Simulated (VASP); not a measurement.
# Ge (Fd-3m) in VASP: a series of runs

Runs on Ge. Level: HSE06. Tasks: single point.

Everything below comes from runs of VASP 6.6.1. Logs are shortened: lines on timing, memory, paths and dates and some standing lists are left out, and cuts for length are marked.

## Step 1: The cell of the first run

It takes space group Fd-3m (No. 227, cubic). Conventional cell: a = 5.617 Å, b = 5.617 Å, c = 5.617 Å, α = 90.00°, β = 90.00°, γ = 90.00°. Within 3.2 Å of Ge (site symmetry -43m) lie 4 Ge at 2.43 Å.

## Step 2: Single point, HSE06 (strain -1.0%)

POSCAR

```
Ge
1.0
    0.0000000000      2.8085047770      2.8085047770
    2.8085047770      0.0000000000      2.8085047770
    2.8085047770      2.8085047770      0.0000000000
Ge
2
Direct
    0.0000000000      0.0000000000      0.0000000000
    0.2500000000      0.2500000000      0.2500000000
```

INCAR.step1

```
PREC = Accurate
ENCUT = 520
EDIFF = 1E-5
ISMEAR = 0
SIGMA = 0.01
LREAL = F
LASPH = T
NELM = 60
ALGO = Normal
ISIF = 2
LWAVE = T
LCHARG = F
GGA = PE
NBANDS = 21
KPAR = 4
```

INCAR.step2

```
PREC = Accurate
ENCUT = 520
EDIFF = 1E-7
ISMEAR = 0
SIGMA = 0.01
LREAL = F
LASPH = T
NELM = 60
ALGO = Normal
ISIF = 2
LWAVE = F
LCHARG = F
GGA = PE
LHFCALC = T
HFSCREEN = 0.2079
PRECFOCK = Normal
ISTART = 1
NBANDS = 21
KPAR = 4
```

KPOINTS

```
regular mesh
0
Gamma
  6 6 6
```

Potentials or basis: VASP PAW PBE potentials, release 64 (Ge_d).

Launch:

```
cat potpaw_PBE.64/Ge_d/POTCAR > POTCAR
cp INCAR.step1 INCAR
mpirun -np 4 vasp_std > vasp.out
cp INCAR.step2 INCAR
mpirun -np 4 vasp_std > vasp.out
```

OUTCAR:

```text
PREC = Accurate
   ENCUT = 520
   EDIFF = 1E-7
   ISMEAR = 0
   LREAL = F
   LASPH = T
   NELM = 60
   ISIF = 2
   GGA = PE
   LHFCALC = T
   HFSCREEN = 0.2079
   PRECFOCK = Normal
   ISTART = 1

 ion  position               nearest neighbor table
   1  0.000  0.000  0.000-   2 2.43   2 2.43   2 2.43   2 2.43
   2  0.250  0.250  0.250-   1 2.43   1 2.43   1 2.43   1 2.43

  LATTYP: Found a face centered cubic cell.
 ALAT       =     5.6170095540

  Lattice vectors:

 A1 = (   0.0000000000,   2.8085047770,   2.8085047770)
 A2 = (   2.8085047770,   0.0000000000,   2.8085047770)
 A3 = (   2.8085047770,   2.8085047770,   0.0000000000)

Analysis of symmetry for initial positions (statically):
=====================================================================
 Subroutine PRICEL returns:
 Original cell was already a primitive cell.

 Routine SETGRP: Setting up the symmetry group for a
 face centered cubic supercell.

 Subroutine GETGRP returns: Found 48 space group operations
 (whereof 24 operations were pure point group operations)
 out of a pool of 48 trial point group operations.

The static configuration has the point symmetry T_d .
 The point group associated with its full space group is O_h .

Analysis of symmetry for dynamics (positions and initial velocities):
=====================================================================
 Subroutine PRICEL returns:
 Original cell was already a primitive cell.

 Routine SETGRP: Setting up the symmetry group for a
 face centered cubic supercell.

 Subroutine GETGRP returns: Found 48 space group operations
 (whereof 24 operations were pure point group operations)
 out of a pool of 48 trial point group operations.

The dynamic configuration has the point symmetry T_d .
 The point group associated with its full space group is O_h .

 Subroutine INISYM returns: Found 48 space group operations
 (whereof 24 operations are pure point group operations),
 and found     1 'primitive' translations

----------------------------------------------------------------------------------------

                                     Primitive cell

  volume of cell :      44.3053

  direct lattice vectors                    reciprocal lattice vectors
     0.000000000  2.808504777  2.808504777    -0.178030675  0.178030675  0.178030675
     2.808504777  0.000000000  2.808504777     0.178030675 -0.178030675  0.178030675
     2.808504777  2.808504777  0.000000000     0.178030675  0.178030675 -0.178030675

  length of vectors
     3.971825546  3.971825546  3.971825546     0.308358174  0.308358174  0.308358174

  position of ions in fractional coordinates (direct lattice)
     0.000000000  0.000000000  0.000000000
     0.250000000  0.250000000  0.250000000

  ion indices of the primitive-cell ions
   primitive index   ion index
                 1           1
                 2           2

----------------------------------------------------------------------------------------

 KPOINTS: regular mesh

Automatic generation of k-mesh.
 Grid dimensions read from file:
 generate k-points for:    6    6    6

 Generating k-lattice:

  Cartesian coordinates                     Fractional coordinates (reciprocal lattice)
    -0.029671779  0.029671779  0.029671779     0.166666667  0.000000000  0.000000000
     0.029671779 -0.029671779  0.029671779     0.000000000  0.166666667  0.000000000
     0.029671779  0.029671779 -0.029671779     0.000000000  0.000000000  0.166666667

  Length of vectors
     0.051393029  0.051393029  0.051393029

  Shift w.r.t. Gamma in fractional coordinates (k-lattice)
     0.000000000  0.000000000  0.000000000

 Subroutine IBZKPT returns following result:
 ===========================================

 Found     16 irreducible k-points:

 Following reciprocal coordinates:
            Coordinates               Weight
  0.000000  0.000000  0.000000      1.000000
  0.166667  0.000000  0.000000      8.000000
  0.333333  0.000000  0.000000      8.000000
  0.500000  0.000000  0.000000      4.000000
  0.166667  0.166667  0.000000      6.000000
  0.333333  0.166667  0.000000     24.000000
[... 8 lines left out ...]
 -0.333333  0.333333  0.166667     24.000000
 -0.333333  0.500000  0.166667     12.000000
   k-points           NKPTS =     16   k-points in BZ     NKDIM =    216   number of bands    NBANDS=     21
   number of dos      NEDOS =    301   number of ions     NIONS =      2
   total plane-waves  NPLWV =  27000
   dimension x,y,z NGX =    30 NGY =   30 NGZ =   30
   dimension x,y,z NGXF=    60 NGYF=   60 NGZF=   60
   ions per type =               2
   NGX,Y,Z   is equivalent  to a cutoff of  12.56, 12.56, 12.56 a.u.
   NGXF,Y,Z  is equivalent  to a cutoff of  25.11, 25.11, 25.11 a.u.
 SYSTEM =  unknown system
   PREC   = accura    normal or accurate (medium, high low for compatibility)
   ISTART =      1    job   : 0-new  1-cont  2-samecut
   ICHARG =      0    charge: 1-file 2-atom 10-const
   ISPIN  =      1    spin polarized calculation?
   LNONCOLLINEAR =      F non collinear calculations
   LSORBIT =      F    spin-orbit coupling
   LASPH  =      T    aspherical Exc in radial PAW
   ENCUT  =  520.0 eV  38.22 Ry    6.18 a.u.   7.38  7.38  7.38*2*pi/ulx,y,z
   NELM   =     60;   NELMIN=  2; NELMDL=  0     # of ELM steps
   EDIFF  = 0.1E-06   stopping-criterion for ELM
   LREAL  =      F    real-space projection
   EDIFFG = 0.1E-05   stopping-criterion for IOM
   NSW    =      0    number of steps for IOM
   IBRION =     -1    ionic relax: 0-MD 1-quasi-New 2-CG
   NFREE  =      0    steps in history (QN), initial steepest desc. (CG)
   ISIF   =      2    stress and relaxation
   ISYM   =      3    0-nonsym 1-usesym 2-fastsym
   POTIM  = 0.5000    time-step for ionic-motion
   TEBEG  =    0.0;   TEEND  =   0.0 temperature during run
   PSTRESS=    0.0 pullay stress
   NELECT =      28.0000    total number of electrons
   NUPDOWN=      -1.0000    fix difference up-down
   EMIN   =  10.00;   EMAX   =-10.00  energy-range for DOS
   EFERMI =   0.00;   METHOD = LEGACY
   ISMEAR =     0;   SIGMA  =   0.01  broadening in eV -4-tet -1-fermi 0-gaus
   EFERMI_NEDOS =   21; number of points for ismear=-14 and -15
   IALGO  =     38    algorithm
   IMIX   =      1    mixing-type and parameters
     AMIX     =   0.40;   BMIX     =  1.00
     AMIX_MAG =   1.60;   BMIX_MAG =  1.00
  volume/ion in A,a.u.               =      22.15       149.49
  Fermi-wavevector in a.u.,A,eV,Ry     =   1.404890  2.654857 26.854038  1.973716
  Thomas-Fermi vector in A             =   2.527406
   LORBIT       =      0    0 simple, 1 ext, 2 COOP (PROOUT), +10 PAW based schemes
   GGA     = PE    functional components
   LHFCALC =     T    Hartree Fock is set to
   PRECFOCK=normal    Normal, Fast or Accurate (Low or Medium for compatibility)
   ENCUT4O =  -1.0   cutoff for four orbital integrals eV
   NKREDX  =     1    reduce k-point grid by
   NKREDY  =     1    reduce k-point grid by
   NKREDZ  =     1    reduce k-point grid by
   AEXX    =    0.2500 exact exchange contribution
   HFSCREEN=    0.2079 screening length (either q_TF or 0.3 A-1)
   HFSCREENC=   0.2079 screening length for correlation (either q_TF or 0.3 A-1)
   ENCUTFOCK=  -1.0 apply spherical cutoff to Coloumb kernel
   IVDW    =     0    specifies the selected vdW correction
   LEPSILON=     F    determine dielectric tensor
   LRPA    =     F    only Hartree local field effects (RPA)
 non-spin polarized calculation
 Gauss-broadening in eV      SIGMA  =   0.01
  energy-cutoff  :      520.00
  volume of cell :       44.31
 maximum number of plane-waves:      1243
 NGX is ok and might be reduce to    30

 number of electron      28.0000033 magnetization

 Free energy of the ion-electron system (eV)
  ---------------------------------------------------
  ext. energy  EPLUGINS =         0.00000000
  ---------------------------------------------------
  free energy    TOTEN  =       -10.63988897 eV

  energy without entropy =      -10.63988897  energy(sigma->0) =      -10.63988897

 E-fermi :   4.9914     XC(G=0):  -8.3102

 val. band max:        4.8932709179   @ k =   0.0000   0.0000   0.0000
 cond. band min:       5.7891885728   @ k =   0.5000   0.0000   0.0000
 fundamental gap:      0.8959176549
 Fermi energy:         4.9914249336

 k-point     1 :       0.0000    0.0000    0.0000
  band No.  band energies     occupation
      1     -23.0886      2.00000
      2     -23.0886      2.00000
      3     -23.0886      2.00000
      4     -23.0496      2.00000
      5     -23.0496      2.00000
      6     -22.8297      2.00000
[... 13 lines left out ...]
     20      15.3212      0.00000
     21      15.3213      0.00000

 k-point     2 :       0.1667    0.0000    0.0000
  band No.  band energies     occupation
      1     -23.1013      2.00000
      2     -23.1013      2.00000
      3     -23.0842      2.00000
      4     -23.0310      2.00000
      5     -23.0310      2.00000
      6     -22.8453      2.00000
[... 13 lines left out ...]
     20      14.0897      0.00000
     21      14.0897      0.00000

 k-point     3 :       0.3333    0.0000    0.0000
  band No.  band energies     occupation
      1     -23.1124      2.00000
      2     -23.1123      2.00000
      3     -23.0753      2.00000
      4     -23.0108      2.00000
      5     -23.0108      2.00000
      6     -22.8589      2.00000
[... 13 lines left out ...]
     20      14.8164      0.00000
     21      14.8164      0.00000
[... 265 lines left out ...]
 k-point    15 :      -0.3333    0.3333    0.1667
  band No.  band energies     occupation
      1     -23.1415      2.00000
      2     -23.1306      2.00000
      3     -23.0245      2.00000
      4     -22.9701      2.00000
      5     -22.9461      2.00000
      6     -22.9388      2.00000
[... 13 lines left out ...]
     20      17.9567      0.00000
     21      18.1320      0.00000

 k-point    16 :      -0.3333    0.5000    0.1667
  band No.  band energies     occupation
      1     -23.1367      2.00000
      2     -23.1367      2.00000
      3     -23.0030      2.00000
      4     -23.0029      2.00000
      5     -22.9315      2.00000
      6     -22.9315      2.00000
[... 13 lines left out ...]
     20      17.3053      0.00000
     21      19.1592      0.00000

------------------------ aborting loop because EDIFF is reached ----------------------------------------

  FORCE on cell =-STRESS in cart. coord.  units (eV):
  Direction    XX          YY          ZZ          XY          YZ          ZX
  --------------------------------------------------------------------------------------
  -------------------------------------------------------------------------------------
  Total        0.7479792      0.7479792      0.7479792      0.0000000     -0.0000000      0.0000000
  in kB       27.0485891     27.0485891     27.0485891      0.0000000     -0.0000000      0.0000000
  external PRESSURE =      27.0485891 kB  Pullay stress =       0.0000000 kB

 VOLUME and BASIS-vectors are now :
 -----------------------------------------------------------------------------
  energy-cutoff  :      520.00
  volume of cell :       44.31
      direct lattice vectors                 reciprocal lattice vectors
     0.000000000  2.808504777  2.808504777    -0.178030675  0.178030675  0.178030675
     2.808504777  0.000000000  2.808504777     0.178030675 -0.178030675  0.178030675
     2.808504777  2.808504777  0.000000000     0.178030675  0.178030675 -0.178030675

 POSITION                                       TOTAL-FORCE (eV/Angst)
 -----------------------------------------------------------------------------------
      0.00000      0.00000      0.00000        -0.000000      0.000000      0.000000
      1.40425      1.40425      1.40425         0.000000     -0.000000     -0.000000
 -----------------------------------------------------------------------------------
    total drift:                                0.000000      0.000000     -0.000000

  FREE ENERGIE OF THE ION-ELECTRON SYSTEM (eV)
  ---------------------------------------------------
  free  energy   TOTEN  =       -10.6398889683 eV

  energy  without entropy=      -10.6398889683  energy(sigma->0) =      -10.63988897
```

Run time: 34 min. Hardware: 4 MPI ranks of AMD EPYC 7R13 (Zen 3), shared host; peak memory 0.26 GiB.

What came out:

| Item | Value |
| --- | --- |
| Free energy | -10.6399 eV |
| Pressure | 2.7 GPa |
| Band gap on the k mesh | 0.90 eV (least direct gap 1.11 eV) |

Caveat: the cell differs from its parent crystal (strain -1.0%); the PAW data sets were made with another functional, which shifts forces and pressure a little.

## Step 3: Single point, HSE06 (strain -3.0%)

POSCAR

```
Ge
1.0
    0.0000000000      2.7517673067      2.7517673067
    2.7517673067      0.0000000000      2.7517673067
    2.7517673067      2.7517673067      0.0000000000
Ge
2
Direct
    0.0000000000      0.0000000000      0.0000000000
    0.2500000000      0.2500000000      0.2500000000
```

INCAR.step1

```
PREC     = Accurate       # precision mode
ENCUT    = 520            # plane-wave cutoff, eV
EDIFF    = 1E-5           # SCF threshold, eV
ISMEAR   = 0              # smearing method
SIGMA    = 0.01           # smearing width, eV
LREAL    = F              # projectors in reciprocal space
LASPH    = T              # aspherical terms in the spheres
NELM     = 100            # most SCF steps
ALGO     = Normal         # electronic algorithm
ISIF     = 2              # what is computed and relaxed
LWAVE    = T              # write WAVECAR
LCHARG   = F              # write CHGCAR
NBANDS   = 21             # bands
GGA      = PE             # functional
KPAR     = 4
```

INCAR.step2

```
PREC     = Accurate       # precision mode
ENCUT    = 520            # plane-wave cutoff, eV
EDIFF    = 1E-7           # SCF threshold, eV
ISMEAR   = 0              # smearing method
SIGMA    = 0.01           # smearing width, eV
LREAL    = F              # projectors in reciprocal space
LASPH    = T              # aspherical terms in the spheres
NELM     = 100            # most SCF steps
ALGO     = Normal         # electronic algorithm
ISIF     = 2              # what is computed and relaxed
LWAVE    = F              # write WAVECAR
LCHARG   = F              # write CHGCAR
GGA      = PE             # functional
LHFCALC  = T              # exact exchange
HFSCREEN = 0.2079         # screening, 1/A
PRECFOCK = Normal       
NBANDS   = 21             # bands
ISTART   = 1            
KPAR     = 4
```

KPOINTS

```
Automatic mesh
0
Gamma
  6 6 6
```

Potentials or basis: VASP PAW PBE potentials, release 64 (Ge_d).

Launch:

```
cat potpaw_PBE.64/Ge_d/POTCAR > POTCAR
cp INCAR.step1 INCAR
mpirun -np 4 vasp_std > vasp.out
cp INCAR.step2 INCAR
mpirun -np 4 vasp_std > vasp.out
```

It took 55 min on 4 MPI ranks of Oxide Virtual Turin-like, shared host; peak memory 0.26 GiB.

Results (log left out):

```
Free energy            : -10.5478 eV
Pressure               : 8.8 GPa
Band gap on the k mesh : 1.06 eV (least direct gap 1.77 eV)
```

Levels at points of the mesh, in eV from the valence-band top:
```
           k point  band 10  band 11  band 12  band 13  band 14  band 15  band 16  band 17  band 18  band 19
(0.00, 0.00, 0.00)   -27.74   -14.76     0.00     0.00     0.00     1.77     3.26     3.26     3.26     7.44
(0.50, 0.00, 0.00)   -27.71   -12.20    -8.76    -1.67    -1.67     1.13     4.50     4.50     7.96    12.21
(0.50, 0.50, 0.00)   -27.70   -10.07   -10.07    -3.68    -3.68     1.15     1.15    11.56    11.56    13.80
```

Caveat: the cell differs from its parent crystal (strain -3.0%); the cell stands under pressure; the PAW data sets were made with another functional, which shifts forces and pressure a little.
